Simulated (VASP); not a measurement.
# K8Ag7Se8 (a cell with a defect) in VASP: a series of runs

K8Ag7Se8 (a cell with a defect) is run at these levels: PBE; tasks: single point.

Everything below comes from runs of VASP 6.6.1. Logs are shortened: lines on timing, memory, paths and dates and some standing lists are left out, and cuts for length are marked.

### 1 The cell of the first run

The cell holds a defect, 23 atoms: a = 9.214 Å, b = 9.214 Å, c = 7.852 Å, α = 90.00°, β = 90.00°, γ = 90.00°.

### 2 Single point, PBE

INCAR

```
PREC = Accurate
ENCUT = 400
EDIFF = 1E-6
ISMEAR = -1
SIGMA = 0.05
LREAL = False
LASPH = True
NELM = 120
ALGO = Normal
ISIF = 2
LWAVE = False
LCHARG = True
GGA = PE
LELF = True
LVHAR = True
NELECT = 198.0
NBANDS = 116
GGA_COMPAT = False
```

KPOINTS

```
Automatic mesh
0
Gamma
  1 1 1
```

POSCAR

```
K8Ag7Se8
1.0
    9.2135610000      0.0000000000      0.0000000000
    0.0000000000      9.2135610000      0.0000000000
    0.0000000000      0.0000000000      7.8521770000
K Ag Se
8 7 8
Direct
   -0.0214032338      0.3139719811      0.3730303074
    0.2231601875     -0.0462144875      0.6902162292
   -0.0754865573      0.8717259266      0.2910021004
    0.3083823942      0.5169770950      0.6079587865
    0.4356947330      0.2379970133      0.4046393758
    0.7205683014     -0.0127637946      0.7316697013
    0.5406595778      0.8423778819      0.2258864007
    0.7075440213      0.4729875886      0.6386763824
    0.0315730259      0.0933515283      0.0104811697
    0.3134944241      0.2279683176      0.0191539238
    0.0291960948      0.4251125054     -0.0161611232
    0.2038191314      0.7426878706     -0.0138687653
    0.7448260233      0.2753007225      0.0328826006
    0.5071654705      0.4811494709      0.0222231363
    0.8571278792      0.6515721771     -0.0296350936
    0.2071837371      0.0077820074      0.2248930456
   -0.0475060620      0.2509995864      0.7612920595
    0.2230733589      0.5140791926      0.2077513026
    0.0069679899      0.6939119413      0.6912605256
    0.7082603567      0.0903667974      0.2737966808
    0.4864460115      0.2383226203      0.7643994780
    0.7344934277      0.5371864364      0.2250713401
    0.5050273179      0.7102791201      0.8355771909
```

Potentials or basis: VASP PAW PBE potentials, release 64 (K_sv, Ag, Se).

Started as:

```bash
cat potpaw_PBE.64/K_sv/POTCAR potpaw_PBE.64/Ag/POTCAR potpaw_PBE.64/Se/POTCAR > POTCAR
mpirun -np 1 vasp_gam > vasp.out
```

OUTCAR:

```text
PREC = Accurate
   ENCUT = 400
   EDIFF = 1E-6
   ISMEAR = -1
   LREAL = False
   LASPH = True
   NELM = 120
   ISIF = 2
   GGA = PE
   NELECT = 198.0

 ion  position               nearest neighbor table
   1  0.979  0.314  0.373-  17 3.11  18 3.19  11 3.26  22 3.26  13 3.45   9 3.53   8 3.57
   2  0.223  0.954  0.690-  12 3.04  19 3.11   9 3.33  10 3.71
   3  0.925  0.872  0.291-  20 2.84  16 2.94   9 3.16  15 3.29   7 3.58
   4  0.308  0.517  0.608-  23 3.11  18 3.24   5 3.25  21 3.29  19 3.29   8 3.71
   5  0.436  0.238  0.405-  21 2.86  20 3.04  10 3.23   4 3.25   8 3.79
   6  0.721  0.987  0.732-  21 3.17  17 3.24  13 3.56
   7  0.541  0.842  0.226-  20 2.78   3 3.58  14 3.71
   8  0.708  0.473  0.639-  21 3.13  17 3.19  23 3.26  15 3.37  14 3.53   1 3.57  13 3.61   4 3.71
                             5 3.79
   9  0.032  0.093  0.010-  16 2.46  17 2.54  10 2.88  11 3.06  13 3.13   3 3.16   2 3.33   1 3.53
                            12 3.60
  10  0.313  0.228  0.019-  21 2.56  16 2.77   9 2.88  14 2.94  18 3.14  11 3.20   5 3.23   2 3.71

  11  0.029  0.425  0.984-  17 2.48  15 2.62  18 2.64  13 2.99   9 3.06  10 3.20   1 3.26  12 3.34

  12  0.204  0.743  0.986-  18 2.74  19 2.98  23 3.03   2 3.04  16 3.08  15 3.31  11 3.34   9 3.60

  13  0.745  0.275  0.033-  20 2.57  22 2.85  17 2.87  14 2.90  11 2.99   9 3.13  21 3.20   1 3.45
                             6 3.56   8 3.61
  14  0.507  0.481  0.022-  23 2.57  22 2.68  13 2.90  10 2.94  18 3.01  21 3.02   8 3.53   7 3.71

  15  0.857  0.652  0.970-  22 2.53  19 2.62  11 2.62   3 3.29  12 3.31   8 3.37
  16  0.207  0.008  0.225-   9 2.46  10 2.77   3 2.94  12 3.08
  17  0.952  0.251  0.761-  11 2.48   9 2.54  13 2.87   1 3.11   8 3.19   6 3.24
  18  0.223  0.514  0.208-  11 2.64  12 2.74  14 3.01  10 3.14   1 3.19   4 3.24
  19  0.007  0.694  0.691-  15 2.62  12 2.98   2 3.11   4 3.29
  20  0.708  0.090  0.274-  13 2.57   7 2.78   3 2.84   5 3.04
  21  0.486  0.238  0.764-  10 2.56   5 2.86  14 3.02   8 3.13   6 3.17  13 3.20   4 3.29
  22  0.734  0.537  0.225-  15 2.53  14 2.68  13 2.85   1 3.26
  23  0.505  0.710  0.836-  14 2.57  12 3.03   4 3.11   8 3.26

  LATTYP: Found a simple tetragonal cell.
 ALAT       =     9.2135610000
 C/A-ratio  =     0.8522412778

  Lattice vectors:

 A1 = (   9.2135610000,   0.0000000000,   0.0000000000)
 A2 = (   0.0000000000,   9.2135610000,   0.0000000000)
 A3 = (   0.0000000000,   0.0000000000,   7.8521770000)

Analysis of symmetry for initial positions (statically):
=====================================================================
 Subroutine PRICEL returns:
 Original cell was already a primitive cell.

 Routine SETGRP: Setting up the symmetry group for a
 simple tetragonal supercell.

 Subroutine GETGRP returns: Found  1 space group operations
 (whereof  1 operations were pure point group operations)
[... 143 lines left out ...]
   TEBEG  =    0.0;   TEEND  =   0.0 temperature during run
   PSTRESS=    0.0 pullay stress
   NELECT =     198.0000    total number of electrons
   NUPDOWN=      -1.0000    fix difference up-down
   EMIN   =  10.00;   EMAX   =-10.00  energy-range for DOS
   EFERMI =   0.00;   METHOD = LEGACY
   ISMEAR =    -1;   SIGMA  =   0.05  broadening in eV -4-tet -1-fermi 0-gaus
   EFERMI_NEDOS =   21; number of points for ismear=-14 and -15
   IALGO  =     38    algorithm
   IMIX   =      4    mixing-type and parameters
     AMIX     =   0.40;   BMIX     =  1.00
     AMIX_MAG =   1.60;   BMIX_MAG =  1.00
  volume/ion in A,a.u.               =      28.98       195.58
  Fermi-wavevector in a.u.,A,eV,Ry     =   1.092316  2.064177 16.233841  1.193154
  Thomas-Fermi vector in A             =   2.228579
   LORBIT       =      0    0 simple, 1 ext, 2 COOP (PROOUT), +10 PAW based schemes
   GGA     = PE    functional components
   LHFCALC =     F    Hartree Fock is set to
   AEXX    =    0.0000 exact exchange contribution
   IVDW    =     0    specifies the selected vdW correction
   LEPSILON=     F    determine dielectric tensor
   LRPA    =     F    only Hartree local field effects (RPA)
 non-spin polarized calculation
  energy-cutoff  :      400.00
  volume of cell :      666.57
 maximum number of plane-waves:      6035
   NGX = 31   NGY = 31   NGZ = 25

 number of electron     197.9999991 magnetization

 Free energy of the ion-electron system (eV)
  ---------------------------------------------------
  ext. energy  EPLUGINS =         0.00000000
  ---------------------------------------------------
  free energy    TOTEN  =       -64.97662812 eV

  energy without entropy =      -64.97650242  energy(sigma->0) =      -64.97656527

 E-fermi :   2.3015     XC(G=0):  -8.5164

 val. band max:        1.8099757853   @ k =   0.0000   0.0000   0.0000
 cond. band min:       2.7896044897   @ k =   0.0000   0.0000   0.0000
 fundamental gap:      0.9796287045
 Fermi energy:         2.3015213769

 k-point     1 :       0.0000    0.0000    0.0000
  band No.  band energies     occupation
      1     -28.4882      2.00000
      2     -28.2994      2.00000
      3     -28.2337      2.00000
      4     -28.1714      2.00000
      5     -28.1047      2.00000
      6     -28.0542      2.00000
[... 103 lines left out ...]
    110       5.6737      0.00000
    111       5.8782      0.00000
 [bands above 111 left out]

------------------------ aborting loop because EDIFF is reached ----------------------------------------

  FORCE on cell =-STRESS in cart. coord.  units (eV):
  Direction    XX          YY          ZZ          XY          YZ          ZX
  --------------------------------------------------------------------------------------
  -------------------------------------------------------------------------------------
  Total       13.5851217     17.6981580     13.0016704      0.4399989     -0.9451349      1.6200936
  in kB       32.6534448     42.5396135     31.2510506      1.0575892     -2.2717433      3.8940864
  external PRESSURE =      35.4813697 kB  Pullay stress =       0.0000000 kB

 VOLUME and BASIS-vectors are now :
 -----------------------------------------------------------------------------
  energy-cutoff  :      400.00
  volume of cell :      666.57
      direct lattice vectors                 reciprocal lattice vectors
     9.213561000  0.000000000  0.000000000     0.108535668  0.000000000  0.000000000
     0.000000000  9.213561000  0.000000000     0.000000000  0.108535668  0.000000000
     0.000000000  0.000000000  7.852177000     0.000000000  0.000000000  0.127353217

 POSITION                                       TOTAL-FORCE (eV/Angst)
 -----------------------------------------------------------------------------------
      9.01636      2.89280      2.92910        -0.000925     -0.067489     -0.043653
      2.05610      8.78776      5.41970         0.360493      0.391034     -0.268099
      8.51806      8.03170      2.28500         0.229726     -1.335358      0.597912
      2.84130      4.76320      4.77380        -0.400454      0.240708      0.352198
      4.01430      2.19280      3.17730        -0.148372      0.020366     -1.002734
      6.63900      9.09596      5.74520        -0.023757     -0.270699      0.002417
[... 15 lines left out ...]
      6.76730      4.94940      1.76730         0.079508      0.211088      0.209463
      4.65310      6.54420      6.56110        -0.368204      0.912614     -0.384369
 -----------------------------------------------------------------------------------
    total drift:                               -0.000008      0.001206     -0.000712

  FREE ENERGIE OF THE ION-ELECTRON SYSTEM (eV)
  ---------------------------------------------------
  free  energy   TOTEN  =       -64.9766281229 eV

  energy  without entropy=      -64.9765024213  energy(sigma->0) =      -64.97656527
```

Run time: 1.8 min. Hardware: 1 thread of Intel Xeon (Emerald Rapids), shared host; peak memory 0.44 GiB.

What came out:

```
Free energy   : -64.9766 eV
Largest force : 1.481 eV/Å
```

Forces in eV/Å, atoms in the order of the input:
```
K   -0.001 -0.067 -0.044
K    0.360  0.391 -0.268
K    0.230 -1.335  0.598
K   -0.400  0.241  0.352
K   -0.148  0.020 -1.003
K   -0.024 -0.271  0.002
K   -0.965 -1.014 -0.432
K    0.161  0.293 -0.054
Ag  -0.213  0.551 -0.408
Ag  -0.144  0.099 -0.089
Ag   1.111 -0.095  0.288
Ag   0.030 -0.445  0.106
Ag  -0.025 -0.009 -0.178
Ag  -0.275 -0.367  0.127
Ag  -0.219  0.621 -0.479
Se   0.735  0.142  0.071
Se  -0.102 -0.820 -0.090
Se   0.244 -0.465 -0.125
Se  -0.290  0.203  0.424
Se   0.377  1.147  0.511
Se  -0.153  0.057  0.864
Se   0.080  0.211  0.209
Se  -0.368  0.913 -0.384
```

Caveat: the k points lie up to 0.80 Å⁻¹ apart, too coarse for converged energies, forces and pressures; the cell carries a net charge on a neutralising background, which shifts energy and pressure; the cell is charged against a uniform background, so pressure and absolute levels hang on convention; the atoms stand as in a frame of molecular dynamics.

### 3 Single point, PBE

INCAR

```
ALGO = Normal
EDIFF = 1E-6
ENCUT = 400
GGA = PE
GGA_COMPAT = False
ISIF = 2
ISMEAR = -1
LASPH = True
LCHARG = True
LELF = True
LREAL = False
LVHAR = True
LWAVE = False
NBANDS = 116
NELECT = 198.0
NELM = 120
PREC = Accurate
SIGMA = 0.05
```

KPOINTS

```
k-points
0
Gamma
  1 1 1
```

POSCAR

```
K8Ag7Se8
1.0
    9.2135610000      0.0000000000      0.0000000000
    0.0000000000      9.2135610000      0.0000000000
    0.0000000000      0.0000000000      7.8521770000
K Ag Se
8 7 8
Direct
   -0.0137948834      0.3384359207      0.3368492585
    0.1780744709      0.0186681349      0.7028624036
    0.0157593790      0.7793512194      0.3545131497
    0.2596607327      0.4495330307      0.5745540377
    0.5494618205      0.1833710115      0.4164450190
    0.7121893479     -0.0410807504      0.7447488766
    0.4458102573      0.8153307934      0.2939949010
    0.7655020681      0.5345490196      0.6827660660
    0.0034948485      0.0915389826      0.0435802708
    0.3043014530      0.1991195370      0.0674335283
    0.1030654706      0.3980220026     -0.0539468226
    0.2586404974      0.7062850075     -0.0842568882
    0.7012598061      0.2815849377     -0.0002674418
    0.5157506419      0.5484415852     -0.0314053033
    0.8100885206      0.7069362215      0.0290874747
    0.2158123227      0.0914087398      0.3343786061
   -0.0639709229      0.2331237618      0.7653928331
    0.2481125376      0.5306308820      0.1838471038
    0.0012915745      0.7294682262      0.7774149768
    0.7582735926     -0.0061431188      0.2150486419
    0.4577166201      0.2560790556      0.7866480850
    0.6827219139      0.5079794881      0.2335912703
    0.4747024522      0.7117334980      0.6914770261
```

Potentials or basis: VASP PAW PBE potentials, release 64 (K_sv, Ag, Se).

Started as:

```bash
cat potpaw_PBE.64/K_sv/POTCAR potpaw_PBE.64/Ag/POTCAR potpaw_PBE.64/Se/POTCAR > POTCAR
mpirun -np 1 vasp_gam > vasp.out
```

Wall time 3.3 min (1 thread of Intel Xeon 8481C, shared host); peak memory 0.44 GiB.

The run converged. Its results:

| Item | Value |
| --- | --- |
| Free energy | -65.7203 eV |
| Largest force | 1.014 eV/Å |

Forces in eV/Å, atoms in the order of the input:
```
K   -0.524 -0.078  0.023
K    0.600 -0.281  0.073
K    0.012  0.216 -0.142
K    0.225  0.179  0.157
K    0.069  0.454 -0.284
K   -0.083  0.098  0.265
K    0.256 -0.136 -0.141
K   -0.420 -0.584 -0.519
Ag  -0.346 -0.082  0.678
Ag   0.653 -0.012 -0.703
Ag  -0.392  0.333  0.079
Ag   0.026 -0.280 -0.043
Ag  -0.099 -0.035  0.091
Ag   0.063 -0.020 -0.012
Ag  -0.093 -0.021  0.248
Se  -0.064 -0.263 -0.131
Se  -0.205  0.502 -0.150
Se  -0.399  0.163 -0.223
Se  -0.029  0.294  0.191
Se   0.530 -0.203 -0.414
Se   0.133 -0.358  0.939
Se   0.372 -0.111  0.090
Se  -0.283  0.227 -0.072
```

Levels at points of the mesh, in eV from the Fermi level:
```csv
k point,band 95,band 96,band 97,band 98,band 99,band 100,band 101,band 102,band 103,band 104
"(0.00, 0.00, 0.00)",-0.88,-0.80,-0.79,-0.62,-0.47,0.47,1.69,2.02,2.29,2.41
```

Caveat: the k points lie up to 0.80 Å⁻¹ apart, too coarse for converged energies, forces and pressures; the cell carries a net charge on a neutralising background, which shifts energy and pressure; the cell is charged against a uniform background, so pressure and absolute levels hang on convention.

### 4 Single point, PBE

INCAR

```
SYSTEM = K8Ag7Se8
ALGO = Normal ; EDIFF = 1E-6
ENCUT = 400 ; GGA = PE
GGA_COMPAT = .FALSE. ; ISIF = 2
ISMEAR = -1 ; LASPH = .TRUE.
LCHARG = .FALSE. ; LREAL = .FALSE.
LWAVE = .FALSE. ; NBANDS = 116
NELECT = 198.0 ; NELM = 120
PREC = Accurate ; SIGMA = 0.05
```

KPOINTS

```
k-points
0
G
  1 1 1
  0 0 0
```

POSCAR

```
K8Ag7Se8
1.0
    9.2135610000      0.0000000000      0.0000000000
    0.0000000000      9.2135610000      0.0000000000
    0.0000000000      0.0000000000      7.8521770000
K Ag Se
8 7 8
Direct
   -0.0002821927      0.3196266894      0.3592379540
    0.2539626101     -0.0382805302      0.6818745935
    0.0090735819      0.8348563601      0.3456238951
    0.2592808579      0.4532558041      0.5922561348
    0.6383091185      0.2242129834      0.4101155641
    0.6161678422     -0.0664238290      0.8714271214
    0.4918293806      0.7898357649      0.2906709821
    0.7411575177      0.5447513725      0.6540351803
    0.0025614418      0.0686922244      0.0051323346
    0.3365908143      0.2101576144      0.0325514822
    0.0727731656      0.4190562151     -0.0100991101
    0.1984574694      0.6774145197     -0.0807037335
    0.7489829394      0.2714911205     -0.0190775119
    0.4495221771      0.5071546170     -0.0190775119
    0.8631407552      0.6450925977      0.0371616687
    0.2535610281      0.0767998388      0.2789035448
   -0.0666300467      0.3053325419      0.7539819849
    0.2020282929      0.5498959631      0.2339223887
   -0.0442499919      0.8026321202      0.7807388957
    0.7929832993      0.0375859019      0.1811981569
    0.4980484744      0.2525082322      0.7852726702
    0.6954531478      0.5209820611      0.2331837400
    0.4291174715      0.6981014181      0.7250855400
```

Started as:

```bash
cat potpaw_PBE.64/K_sv/POTCAR potpaw_PBE.64/Ag/POTCAR potpaw_PBE.64/Se/POTCAR > POTCAR
mpirun -np 1 vasp_gam > vasp.out
```

It took 2.8 min on 1 thread of Intel Xeon 8481C, shared host; peak memory 0.44 GiB.

It converged, with:

- Free energy: -65.3609 eV
- Largest force: 1.659 eV/Å

Forces in eV/Å, atoms in the order of the input:
```
K   -0.353 -0.645 -0.055
K   -0.332  0.897 -0.155
K    0.119 -0.192  0.199
K   -0.018 -0.675  0.207
K   -0.811  0.167  0.349
K    0.488  0.181  0.038
K   -0.133  0.137  0.030
K   -0.373  0.482 -0.062
Ag   1.351  0.230 -0.935
Ag   0.008  0.017 -0.182
Ag   0.133 -0.450 -0.059
Ag  -0.294  0.513  0.251
Ag  -0.623  0.153  0.685
Ag   0.301 -0.282  0.258
Ag   0.106  0.326 -0.584
Se  -0.053 -0.249  0.626
Se   1.245 -0.449 -0.935
Se   0.249  0.532 -0.641
Se   0.154  0.035  0.288
Se  -1.182 -0.414  1.014
Se  -0.095 -0.015 -0.239
Se  -0.288 -0.226  0.105
Se   0.401 -0.074 -0.204
```

Levels at points of the mesh, in eV from the Fermi level:
| k point | band 95 | band 96 | band 97 | band 98 | band 99 | band 100 | band 101 | band 102 | band 103 | band 104 |
| --- | --- | --- | --- | --- | --- | --- | --- | --- | --- | --- |
| (0.00, 0.00, 0.00) | -1.01 | -0.81 | -0.76 | -0.68 | -0.54 | 0.53 | 1.70 | 1.93 | 2.16 | 2.28 |

Caveat: the k points lie up to 0.80 Å⁻¹ apart, too coarse for converged energies, forces and pressures; the cell carries a net charge on a neutralising background, which shifts energy and pressure; the cell is charged against a uniform background, so pressure and absolute levels hang on convention.

### 5 Single point, PBE

INCAR

```
PREC = Accurate
ENCUT = 400
EDIFF = 1E-6
ISMEAR = -1
SIGMA = 0.05
LREAL = F
LASPH = T
NELM = 120
ALGO = Normal
ISIF = 2
LWAVE = F
LCHARG = F
GGA = PE
NELECT = 198.0
NBANDS = 116
GGA_COMPAT = F
```

KPOINTS

```
regular mesh
0
Gamma
  1 1 1
```

POSCAR

```
K8Ag7Se8
1.0
    9.2135610000      0.0000000000      0.0000000000
    0.0000000000      9.2135610000      0.0000000000
    0.0000000000      0.0000000000      7.8521770000
K Ag Se
8 7 8
Direct
    0.0356214063      0.2704925924      0.3767744920
    0.1518956677     -0.0012807209      0.6154598909
   -0.0706350129      0.7121893479      0.2820619046
    0.2440858643      0.5416146916      0.6676365039
    0.4632193785      0.2820733482      0.3075580186
    0.7298155404     -0.0051011764      0.6751885496
    0.5187679335      0.8177619924      0.2271981388
    0.7626150193      0.4876507574      0.6367278781
   -0.0305636442      0.0317032687      0.0018975629
    0.3133750349      0.1634547164     -0.0420520322
    0.0838438037      0.4392221422      0.0205420739
    0.2697762570      0.7834972819     -0.0065077494
    0.7675425387      0.2682024898      0.0680702944
    0.4651947276      0.4902990277     -0.0146328846
    0.7490372072      0.6651934035     -0.0393266734
    0.2417523474      0.0142073190      0.2478293599
    0.0320939971      0.2724679415      0.7641320362
    0.2244409084      0.5493966991      0.2606665642
   -0.0236390685      0.7777665986      0.8207278058
    0.7930375671      0.0293914590      0.2833736427
    0.4840039589      0.2716756312      0.7473214116
    0.6864663945      0.5024875832      0.2159019085
    0.4819092206      0.7468013725      0.7811336907
```

Started as:

```bash
cat potpaw_PBE.64/K_sv/POTCAR potpaw_PBE.64/Ag/POTCAR potpaw_PBE.64/Se/POTCAR > POTCAR
mpirun -np 1 vasp_gam > vasp.out
```

It took 2 min on 1 thread of Intel Xeon 8481C, shared host; peak memory 0.45 GiB.

It converged, with:

| Quantity | Value |
| --- | --- |
| Free energy | -65.1444 eV |
| Largest force | 1.374 eV/Å |

Forces in eV/Å, atoms in the order of the input:
```
K   -0.109 -0.119 -0.442
K    0.495 -0.476  0.168
K    0.657  0.614  0.198
K   -0.079 -0.111 -0.310
K   -0.246 -0.519  0.607
K   -0.473  0.165  0.265
K    0.194  0.151  0.339
K   -0.286 -0.252  0.074
Ag   0.169  0.069  0.313
Ag  -0.328 -0.378  0.634
Ag   0.078 -0.261 -0.336
Ag  -0.624  0.103  0.217
Ag   0.326 -0.410 -0.075
Ag  -0.026  0.047 -0.337
Ag  -0.155  0.241 -0.272
Se   0.137  0.153 -1.358
Se  -0.717  0.254  0.852
Se   0.117  0.022 -0.272
Se  -0.077 -0.104 -0.055
Se   0.019  0.556 -0.352
Se   0.335  0.097 -0.027
Se   0.082  0.142  0.166
Se   0.510  0.015  0.002
```

Levels at points of the mesh, in eV from the Fermi level:
```
           k point  band 97  band 98  band 99  band 100  band 101  band 102
(0.00, 0.00, 0.00)    -0.71    -0.52    -0.47      0.45      1.73      1.96
```

Caveat: the k points lie up to 0.80 Å⁻¹ apart, too coarse for converged energies, forces and pressures; the cell carries a net charge on a neutralising background, which shifts energy and pressure; the cell is charged against a uniform background, so pressure and absolute levels hang on convention; the atoms stand as in a frame of molecular dynamics.
